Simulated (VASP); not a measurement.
Write the native input for VASP 6.6.1 that does the following.

```
Task                   : relaxation of cell and atoms
Functional             : LDA
Potentials or basis    : VASP PAW LDA potentials, release 64 (Sc_sv, Ir)
Cutoff                 : 500 eV
k mesh                 : 10 × 10 × 10
Occupations            : fermi-dirac, width 0.1 eV
Spin                   : no spin polarisation
Dipole correction      : no
Further INCAR settings : ALGO = Normal; EDIFF = 1e-07; IBRION = 2; EDIFFG = -0.002; NSW = 100; ISIF = 3
```

The structure of ScIr3 lies in POSCAR:

```
ScIr3
1.0
    3.9276704000      0.0000000000      0.0000000000
    0.0000000000      3.9276704000      0.0000000000
    0.0000000000      0.0000000000      3.9276704000
Sc Ir
1 3
Direct
    0.0000000000      0.0000000000      0.0000000000
    0.0000000000      0.5000000000      0.5000000000
    0.5000000000      0.5000000000      0.0000000000
    0.5000000000      0.0000000000      0.5000000000
```

One way to write it, as run:

INCAR

```
SYSTEM = ScIr3
  ALGO = Normal
  EDIFF = 1E-7
  EDIFFG = -0.002
  ENCUT = 500
  GGA = CA
  GGA_COMPAT = .False.
  IBRION = 2
  ISIF = 3
  ISMEAR = -1
  LASPH = .True.
  LCHARG = .False.
  LREAL = .False.
  LWAVE = .False.
  NELM = 120
  NELMIN = 4
  NSW = 100
  PREC = Accurate
  SIGMA = 0.1
```

KPOINTS

```
k-points
0
Gamma
  10 10 10
  0 0 0
```

Potentials or basis: VASP PAW LDA potentials, release 64 (Sc_sv, Ir).

Launch:

```console
$ cat potpaw_LDA.64/Sc_sv/POTCAR potpaw_LDA.64/Ir/POTCAR > POTCAR
$ mpirun -np 1 vasp_std > vasp.out
```

It gave:

The relaxed volume is 14.59 Å³/atom and the relaxed cell is a = 3.879 Å, b = 3.879 Å, c = 3.879 Å, α = 90.00°, β = 90.00°, γ = 90.00°. The space group after relaxing (to 0.1 Å) is Pm-3m (No. 221) and the energy gained by relaxing is 17.6 meV/atom. The ionic steps are 7, the pressure after relaxing is 0.0 GPa and the band gap on the k mesh is zero (bands 19 and 20 overlap by 2.74 eV).

Caveat: spin-orbit coupling is left out, which moves the levels of the heavy elements.

Run time: 4.7 min on 1 thread of Intel Xeon 6975P-C, with other jobs on the host, peak memory 0.21 GiB.
